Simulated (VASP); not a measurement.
# SnB17N18 (a cell with a defect) in VASP: a series of runs

SnB17N18 (a cell with a defect) is run at these levels: PBE; tasks: relaxation of the atoms.

Everything below comes from runs of VASP 6.6.1. Logs are shortened: lines on timing, memory, paths and dates and some standing lists are left out, and cuts for length are marked.

**1. The cell of the first run**

The cell holds a defect, 36 atoms: a = 7.465 Å, b = 7.465 Å, c = 6.495 Å, α = 90.00°, β = 90.00°, γ = 120.00°.

**2. Relaxation of the atoms, PBE**

INCAR

```
SYSTEM = SnB17N18
PREC     = Accurate       ! precision mode
ENCUT    = 520            ! plane-wave cutoff, eV
EDIFF    = 1E-7           ! SCF threshold, eV
ISMEAR   = 0              ! smearing method
SIGMA    = 0.01           ! smearing width, eV
LREAL    = Auto         
LASPH    = .TRUE.         ! aspherical terms in the spheres
NELM     = 100            ! most SCF steps
ALGO     = Normal         ! electronic algorithm
ISIF     = 2              ! what is computed and relaxed
LWAVE    = .FALSE.        ! write WAVECAR
LCHARG   = .FALSE.        ! write CHGCAR
GGA      = PE             ! functional
IBRION   = 2              ! ionic algorithm
NSW      = 100            ! ionic steps
EDIFFG   = -0.03          ! ionic threshold
NELECT   = 156.0
```

KPOINTS

```
Automatic mesh
0
Gamma
  1 1 1
  0.25 0.25 0.25
```

POSCAR

```
SnB17N18
1.0
    7.4650312800      0.0000000000      0.0000000000
   -3.7325156400      6.4649067300      0.0000000000
    0.0000000000      0.0000000000      6.4954828800
B N Sn
17 18 1
Direct
    0.1111111100      0.2222222200      0.2500000000
    0.2222222200      0.1111111100      0.7500000000
    0.1111111100      0.5555555600      0.2500000000
    0.2222222200      0.4444444400      0.7500000000
    0.1111111100      0.8888888900      0.2500000000
    0.2222222200      0.7777777800      0.7500000000
    0.4444444400      0.2222222200      0.2500000000
    0.5555555600      0.1111111100      0.7500000000
    0.4444444400      0.5555555600      0.2500000000
    0.4444444400      0.8888888900      0.2500000000
    0.5555555600      0.7777777800      0.7500000000
    0.7777777800      0.2222222200      0.2500000000
    0.8888888900      0.1111111100      0.7500000000
    0.7777777800      0.5555555600      0.2500000000
    0.8888888900      0.4444444400      0.7500000000
    0.7777777800      0.8888888900      0.2500000000
    0.8888888900      0.7777777800      0.7500000000
    0.1111111100      0.2222222200      0.7500000000
    0.2222222200      0.1111111100      0.2500000000
    0.1111111100      0.5555555600      0.7500000000
    0.2222222200      0.4444444400      0.2500000000
    0.1111111100      0.8888888900      0.7500000000
    0.2222222200      0.7777777800      0.2500000000
    0.4444444400      0.2222222200      0.7500000000
    0.5555555600      0.1111111100      0.2500000000
    0.4444444400      0.5555555600      0.7500000000
    0.5555555600      0.4444444400      0.2500000000
    0.4444444400      0.8888888900      0.7500000000
    0.5555555600      0.7777777800      0.2500000000
    0.7777777800      0.2222222200      0.7500000000
    0.8888888900      0.1111111100      0.2500000000
    0.7777777800      0.5555555600      0.7500000000
    0.8888888900      0.4444444400      0.2500000000
    0.7777777800      0.8888888900      0.7500000000
    0.8888888900      0.7777777800      0.2500000000
    0.5555555600      0.4444444400      0.7500000000
```

Potentials or basis: VASP PAW PBE potentials, release 64 (B, N, Sn_d).

Launch:

```bash
$ cat potpaw_PBE.64/B/POTCAR potpaw_PBE.64/N/POTCAR potpaw_PBE.64/Sn_d/POTCAR > POTCAR
$ mpirun -np 1 vasp_std > vasp.out
```

OUTCAR:

```text
SYSTEM = SnB17N18
   PREC = Accurate
   ENCUT = 520
   EDIFF = 1E-7
   ISMEAR = 0
   LREAL = Auto
   LASPH = .TRUE.
   NELM = 100
   ISIF = 2
   GGA = PE
   IBRION = 2
   NSW = 100
   EDIFFG = -0.03
   NELECT = 156.0

 ion  position               nearest neighbor table
   1  0.111  0.222  0.250-  19 1.44  31 1.44  21 1.44
   2  0.222  0.111  0.750-  18 1.44  24 1.44  22 1.44  36 2.49
   3  0.111  0.556  0.250-  33 1.44  23 1.44  21 1.44
   4  0.222  0.444  0.750-  26 1.44  18 1.44  20 1.44  36 2.49
   5  0.111  0.889  0.250-  23 1.44  35 1.44  19 1.44
   6  0.222  0.778  0.750-  22 1.44  28 1.44  20 1.44
   7  0.444  0.222  0.250-  19 1.44  27 1.44  25 1.44
   8  0.556  0.111  0.750-  30 1.44  28 1.44  24 1.44  36 2.49
   9  0.444  0.556  0.250-  21 1.44  29 1.44  27 1.44
  10  0.444  0.889  0.250-  23 1.44  25 1.44  29 1.44
  11  0.556  0.778  0.750-  34 1.44  26 1.44  28 1.44  36 2.49
  12  0.778  0.222  0.250-  31 1.44  25 1.44  33 1.44
  13  0.889  0.111  0.750-  30 1.44  18 1.44  34 1.44
  14  0.778  0.556  0.250-  27 1.44  35 1.44  33 1.44
  15  0.889  0.444  0.750-  20 1.44  30 1.44  32 1.44  36 2.49
  16  0.778  0.889  0.250-  35 1.44  29 1.44  31 1.44
  17  0.889  0.778  0.750-  34 1.44  22 1.44  32 1.44  36 2.49
  18  0.111  0.222  0.750-   2 1.44  13 1.44   4 1.44
  19  0.222  0.111  0.250-   1 1.44   7 1.44   5 1.44
  20  0.111  0.556  0.750-  15 1.44   6 1.44   4 1.44
  21  0.222  0.444  0.250-   9 1.44   1 1.44   3 1.44
  22  0.111  0.889  0.750-   6 1.44  17 1.44   2 1.44
  23  0.222  0.778  0.250-   5 1.44  10 1.44   3 1.44
[... 10 lines left out ...]
  34  0.778  0.889  0.750-  17 1.44  11 1.44  13 1.44
  35  0.889  0.778  0.250-  16 1.44   5 1.44  14 1.44
  36  0.556  0.444  0.750-  32 1.44  24 1.44  26 1.44  15 2.49   8 2.49  17 2.49   2 2.49   4 2.49
                            11 2.49

  LATTYP: Found a hexagonal cell.
 ALAT       =     7.4650312800
 C/A-ratio  =     0.8701213212

  Lattice vectors:

 A1 = (   7.4650312800,   0.0000000000,   0.0000000000)
 A2 = (  -3.7325156400,   6.4649067300,   0.0000000000)
 A3 = (   0.0000000000,   0.0000000000,   6.4954828800)

Analysis of symmetry for initial positions (statically):
=====================================================================
 Subroutine PRICEL returns:
 Original cell was already a primitive cell.

 Routine SETGRP: Setting up the symmetry group for a
 hexagonal supercell.
[... 182 lines left out ...]
   IALGO  =     38    algorithm
   IMIX   =      4    mixing-type and parameters
     AMIX     =   0.40;   BMIX     =  1.00
     AMIX_MAG =   1.60;   BMIX_MAG =  1.00
  volume/ion in A,a.u.               =       8.71        58.76
  Fermi-wavevector in a.u.,A,eV,Ry     =   1.297322  2.451584 22.899223  1.683045
  Thomas-Fermi vector in A             =   2.428722
   LORBIT       =      0    0 simple, 1 ext, 2 COOP (PROOUT), +10 PAW based schemes
   GGA     = PE    functional components
   LHFCALC =     F    Hartree Fock is set to
   AEXX    =    0.0000 exact exchange contribution
   IVDW    =     0    specifies the selected vdW correction
   LEPSILON=     F    determine dielectric tensor
   LRPA    =     F    only Hartree local field effects (RPA)
 conjugate gradient relaxation of ions
 non-spin polarized calculation
 Gauss-broadening in eV      SIGMA  =   0.01
  energy-cutoff  :      520.00
  volume of cell :      313.48
 maximum number of plane-waves:      8452
 NGX is ok and might be reduce to    56

--------------------------------------- Ionic step        1  -------------------------------------------

 number of electron     156.0000007 magnetization

 Free energy of the ion-electron system (eV)
  ---------------------------------------------------
  ext. energy  EPLUGINS =         0.00000000
  ---------------------------------------------------
  free energy    TOTEN  =      -272.76334004 eV

  energy without entropy =     -272.76333365  energy(sigma->0) =     -272.76333684

------------------------ aborting loop because EDIFF is reached ----------------------------------------

  FORCE on cell =-STRESS in cart. coord.  units (eV):
  Direction    XX          YY          ZZ          XY          YZ          ZX
  --------------------------------------------------------------------------------------
  -------------------------------------------------------------------------------------
  Total      140.8161899    140.8161900     12.8207543      0.0000000      0.0000000      0.0000000
  in kB      719.7104920    719.7104923     65.5267792      0.0000000      0.0000000      0.0000000
  external PRESSURE =     501.6492545 kB  Pullay stress =       0.0000000 kB
[... 191 lines left out ...]
  FREE ENERGIE OF THE ION-ELECTRON SYSTEM (eV)
  ---------------------------------------------------
  free  energy   TOTEN  =      -290.5949636541 eV

  energy  without entropy=     -290.5949636541  energy(sigma->0) =     -290.59496365

[... ionic steps 4 to 11 ...]

--------------------------------------- Ionic step       12  -------------------------------------------

 number of electron     156.0000001 magnetization

------------------------ aborting loop because EDIFF is reached ----------------------------------------
[... 135 lines left out ...]
--------------------------------------- Ionic step       14  -------------------------------------------

 number of electron     156.0000001 magnetization

 Free energy of the ion-electron system (eV)
  ---------------------------------------------------
  ext. energy  EPLUGINS =         0.00000000
  ---------------------------------------------------
  free energy    TOTEN  =      -291.87220698 eV

  energy without entropy =     -291.87164600  energy(sigma->0) =     -291.87192649

 E-fermi :   7.6498     XC(G=0): -10.5614

 val. band max:        7.6324516822   @ k =   0.2500   0.2500   0.2500
 cond. band min:       7.6671010343   @ k =   0.2500   0.2500   0.2500
 fundamental gap:      0.0346493521
 Fermi energy:         7.6497763582

 k-point     1 :       0.2500    0.2500    0.2500
  band No.  band energies     occupation
      1     -17.1181      2.00000
      2     -17.1069      2.00000
      3     -16.9554      2.00000
      4     -16.1783      2.00000
      5     -16.1783      2.00000
      6     -14.5743      2.00000
[... 82 lines left out ...]
     89      10.0152      0.00000
     90      10.2201      0.00000
 [bands above 90 left out]

------------------------ aborting loop because EDIFF is reached ----------------------------------------

  FORCE on cell =-STRESS in cart. coord.  units (eV):
  Direction    XX          YY          ZZ          XY          YZ          ZX
  --------------------------------------------------------------------------------------
  -------------------------------------------------------------------------------------
  Total       90.2613612     90.2613613     16.2196523     -0.0000000     -0.0000000      0.0000000
  in kB      461.3251412    461.3251414     82.8985216     -0.0000000     -0.0000000      0.0000000
  external PRESSURE =     335.1829347 kB  Pullay stress =       0.0000000 kB
[... 51 lines left out ...]
  FREE ENERGIE OF THE ION-ELECTRON SYSTEM (eV)
  ---------------------------------------------------
  free  energy   TOTEN  =      -291.8722069773 eV

  energy  without entropy=     -291.8716460010  energy(sigma->0) =     -291.87192649

 reached required accuracy - stopping structural energy minimisation
```

It took 29 min on 1 thread of Intel Xeon Platinum 8259CL at 2.50GHz (Skylake/Cascade Lake), shared host; peak memory 0.43 GiB.

Results:

| Item | Value |
| --- | --- |
| Free energy | -291.8722 eV |
| Largest force after relaxing | 0.016 eV/Å |

Forces on the atoms (eV/Å):
```
B   -0.003 -0.002  0.000
B    0.005  0.011  0.000
B    0.000 -0.006  0.000
B    0.012 -0.001  0.000
B   -0.005  0.003  0.000
B    0.000  0.000  0.000
B    0.000 -0.002  0.000
B   -0.005  0.011  0.000
B   -0.002  0.001  0.000
B    0.005  0.003  0.000
B    0.007 -0.010  0.000
B    0.003 -0.002  0.000
B    0.000  0.000  0.000
B    0.002  0.001  0.000
B   -0.012 -0.001  0.000
B    0.000  0.004  0.000
B   -0.007 -0.010  0.000
N    0.011  0.007  0.000
N   -0.002 -0.003  0.000
N    0.000  0.009  0.000
N   -0.004  0.000  0.000
N    0.008 -0.005  0.000
N    0.000  0.000  0.000
N    0.000 -0.016  0.000
N    0.002 -0.003  0.000
N   -0.014  0.008  0.000
N    0.000  0.000  0.000
N   -0.008 -0.005  0.000
N   -0.002  0.004  0.000
N   -0.011  0.007  0.000
N    0.000  0.000  0.000
N    0.014  0.008  0.000
N    0.004  0.000  0.000
N    0.000 -0.013  0.000
N    0.002  0.004  0.000
Sn   0.000  0.000  0.000
```

Final structure:
```xyz
36
Lattice="7.4650 0.0000 0.0000 -3.7325 6.4649 0.0000 0.0000 0.0000 6.4955" Properties=species:S:1:pos:R:3 pbc="T T T"
B    -0.0007    1.4363    1.6239
B     1.1991    0.6412    4.8716
B    -1.2442    3.5932    1.6239
B    -0.0894    2.8728    4.8716
B    -2.4869    5.7458    1.6239
B    -1.2442    5.0283    4.8716
B     2.4883    1.4315    1.6239
B     3.7776    0.6412    4.8716
B     1.2397    3.5942    1.6239
B    -0.0014    5.7458    1.6239
B     1.1999    5.1059    4.8716
B     4.9774    1.4363    1.6239
B     6.2209    0.7183    4.8716
B     3.7370    3.5942    1.6239
B     5.0660    2.8728    4.8716
B     2.4883    5.7474    1.6239
B     3.7768    5.1059    4.8716
N    -0.0016    1.4357    4.8716
N     1.2433    0.7177    1.6239
N    -1.2442    3.6051    4.8716
N    -0.0009    2.8729    1.6239
N    -2.4767    5.7399    4.8716
N    -1.2442    5.0283    1.6239
N     2.4883    1.0800    4.8716
N     3.7334    0.7177    1.6239
N     0.9353    3.7699    4.8716
N     2.4883    2.8733    1.6239
N    -0.0117    5.7399    4.8716
N     1.2441    5.0293    1.6239
N     4.9783    1.4357    4.8716
N     6.2209    0.7183    1.6239
N     4.0414    3.7699    4.8716
N     4.9776    2.8729    1.6239
N     2.4883    5.7485    4.8716
N     3.7326    5.0293    1.6239
Sn    2.4883    2.8733    4.8716
```

Caveat: the k points lie up to 0.97 Å⁻¹ apart, too coarse for converged energies, forces and pressures; the cell carries a net charge on a neutralising background, which shifts energy and pressure; the cell is charged against a uniform background, so pressure and absolute levels hang on convention; spin-orbit coupling is left out, which moves the levels of the heavy elements.

**3. Relaxation of the atoms, PBE**

INCAR

```
SYSTEM = SnB17N18
ALGO = Normal
EDIFF = 1E-6
EDIFFG = -0.03
ENCUT = 520
GGA = PE
IBRION = 2
ISIF = 2
ISMEAR = 0
LASPH = .True.
LCHARG = .False.
LREAL = Auto
LWAVE = .False.
NELECT = 154.0
NELM = 80
NSW = 100
PREC = Accurate
SIGMA = 0.01
```

KPOINTS is that of step 2.

POSCAR is that of step 2.

Potentials or basis: VASP PAW PBE potentials, release 64 (B, N, Sn_d).

Launch:

```bash
$ cat potpaw_PBE.64/B/POTCAR potpaw_PBE.64/N/POTCAR potpaw_PBE.64/Sn_d/POTCAR > POTCAR
$ mpirun -np 1 vasp_std > vasp.out
```

It took 19 min on 1 thread of Intel Xeon Platinum 8259CL at 2.50GHz (Skylake/Cascade Lake), shared host; peak memory 0.43 GiB.

Results (log left out):

```yaml
Free_energy: -307.0665 eV
Largest_force_after_relaxing: 0.014 eV/Å
```

Forces in eV/Å, atoms in the order of the input:
```
B    0.003  0.001  0.000
B    0.005  0.010  0.000
B    0.000 -0.007  0.000
B    0.011 -0.001  0.000
B   -0.006  0.004  0.000
B    0.000  0.000  0.000
B    0.000  0.005  0.000
B   -0.005  0.010  0.000
B    0.004 -0.002  0.000
B    0.006  0.004  0.000
B    0.006 -0.009  0.000
B   -0.003  0.001  0.000
B    0.000  0.000  0.000
B   -0.004 -0.002  0.000
B   -0.011 -0.001  0.000
B    0.000 -0.003  0.000
B   -0.006 -0.009  0.000
N    0.012  0.007  0.000
N   -0.004 -0.008  0.000
N    0.000  0.014  0.000
N   -0.009  0.001  0.000
N    0.012 -0.007  0.000
N    0.000  0.000  0.000
N    0.000 -0.014  0.000
N    0.004 -0.008  0.000
N   -0.012  0.007  0.000
N    0.000  0.000  0.000
N   -0.012 -0.007  0.000
N   -0.005  0.007  0.000
N   -0.012  0.007  0.000
N    0.000  0.000  0.000
N    0.012  0.007  0.000
N    0.009  0.001  0.000
N    0.000 -0.014  0.000
N    0.005  0.007  0.000
Sn   0.000  0.000  0.000
```

Final structure:
```yaml
crystal:
  lattice:
    - [7.46503, 0.00000, 0.00000]
    - [-3.73252, 6.46491, 0.00000]
    - [0.00000, 0.00000, 6.49548]
  atoms:
    - { symbol: B, position: [0.11078, 0.22205, 0.25000] }
    - { symbol: B, position: [0.20914, 0.09915, 0.75000] }
    - { symbol: B, position: [0.11130, 0.55593, 0.25000] }
    - { symbol: B, position: [0.20914, 0.44332, 0.75000] }
    - { symbol: B, position: [0.11130, 0.88870, 0.25000] }
    - { symbol: B, position: [0.22222, 0.77778, 0.75000] }
    - { symbol: B, position: [0.44340, 0.22014, 0.25000] }
    - { symbol: B, position: [0.55668, 0.09915, 0.75000] }
    - { symbol: B, position: [0.44340, 0.55660, 0.25000] }
    - { symbol: B, position: [0.44407, 0.88870, 0.25000] }
    - { symbol: B, position: [0.55668, 0.79086, 0.75000] }
    - { symbol: B, position: [0.77795, 0.22205, 0.25000] }
    - { symbol: B, position: [0.88889, 0.11111, 0.75000] }
    - { symbol: B, position: [0.77986, 0.55660, 0.25000] }
    - { symbol: B, position: [0.90085, 0.44332, 0.75000] }
    - { symbol: B, position: [0.77795, 0.88922, 0.25000] }
    - { symbol: B, position: [0.90085, 0.79086, 0.75000] }
    - { symbol: N, position: [0.11068, 0.22201, 0.75000] }
    - { symbol: N, position: [0.22215, 0.11107, 0.25000] }
    - { symbol: N, position: [0.11203, 0.55739, 0.75000] }
    - { symbol: N, position: [0.22215, 0.44442, 0.25000] }
    - { symbol: N, position: [0.11203, 0.88797, 0.75000] }
    - { symbol: N, position: [0.22222, 0.77778, 0.25000] }
    - { symbol: N, position: [0.41800, 0.16933, 0.75000] }
    - { symbol: N, position: [0.55558, 0.11107, 0.25000] }
    - { symbol: N, position: [0.41800, 0.58200, 0.75000] }
    - { symbol: N, position: [0.55556, 0.44444, 0.25000] }
    - { symbol: N, position: [0.44261, 0.88797, 0.75000] }
    - { symbol: N, position: [0.55558, 0.77785, 0.25000] }
    - { symbol: N, position: [0.77799, 0.22201, 0.75000] }
    - { symbol: N, position: [0.88889, 0.11111, 0.25000] }
    - { symbol: N, position: [0.83067, 0.58200, 0.75000] }
    - { symbol: N, position: [0.88893, 0.44442, 0.25000] }
    - { symbol: N, position: [0.77799, 0.88932, 0.75000] }
    - { symbol: N, position: [0.88893, 0.77785, 0.25000] }
    - { symbol: Sn, position: [0.55556, 0.44444, 0.75000] }
```

Levels at points of the mesh, in eV from the Fermi level:
```tsv
k point	band 74	band 75	band 76	band 77	band 78	band 79	band 80	band 81
(0.25, 0.25, 0.25)	-0.50	-0.40	-0.35	-0.06	4.31	4.64	4.81	5.33
```

Caveat: the k points lie up to 0.97 Å⁻¹ apart, too coarse for converged energies, forces and pressures; the cell carries a net charge on a neutralising background, which shifts energy and pressure; the cell is charged against a uniform background, so pressure and absolute levels hang on convention; spin-orbit coupling is left out, which moves the levels of the heavy elements.
